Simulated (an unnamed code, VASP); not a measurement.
**One calculation of Ag2O, two programs**

```xyz
6
Lattice="4.7562 0.0000 0.0000 0.0000 4.7562 0.0000 0.0000 0.0000 4.7562" Properties=species:S:1:pos:R:3 pbc="T T T"
Ag    1.1891    1.1891    1.1891
Ag    1.1891    3.5672    3.5672
Ag    3.5672    3.5672    1.1891
Ag    3.5672    1.1891    3.5672
O     0.0000    0.0000    0.0000
O     2.3781    2.3781    2.3781
```

Alike in both runs: task single point; functional r2SCAN; k mesh 8 × 8 × 8; occupations gaussian, width 0.01 eV; no spin polarisation.

```csv
,VASP,unnamed code
version,VASP 6.6.1,unnamed code
potentials or method,"VASP PAW PBE potentials, release 64 (Ag, O)","scalar-relativistic, plane waves, PAW"
plane-wave cutoff (eV),660,500
valence electrons in the cell,56,88
```

|  | VASP | unnamed code | unnamed code less VASP |
| --- | --- | --- | --- |
| gap on the k mesh at the Fermi level (eV) | 0.24 | 0.24 | +0.003 |
| least direct gap on the mesh (eV) | 0.24 | 0.24 | +0.003 |

VASP's potentials were made for PBE, not for r2SCAN. VASP's potentials hold 56 valence electrons a cell and the unnamed code's 88, so a difference there can come from the potentials and not from the codes.

Cost of the runs:

- unnamed code: 15 s of wall time on 2 threads of an Arm Neoverse V1, started by `dft run input.yaml --threads 2 --pin off --max-ram 5120MiB --backend cpu --events-out ev --progress --plain --runs-dir out`.

Each time is that of a single run on a host shared with other jobs, which can slow it. A run may also have computed things that aren't shown. The unnamed code was a development build.
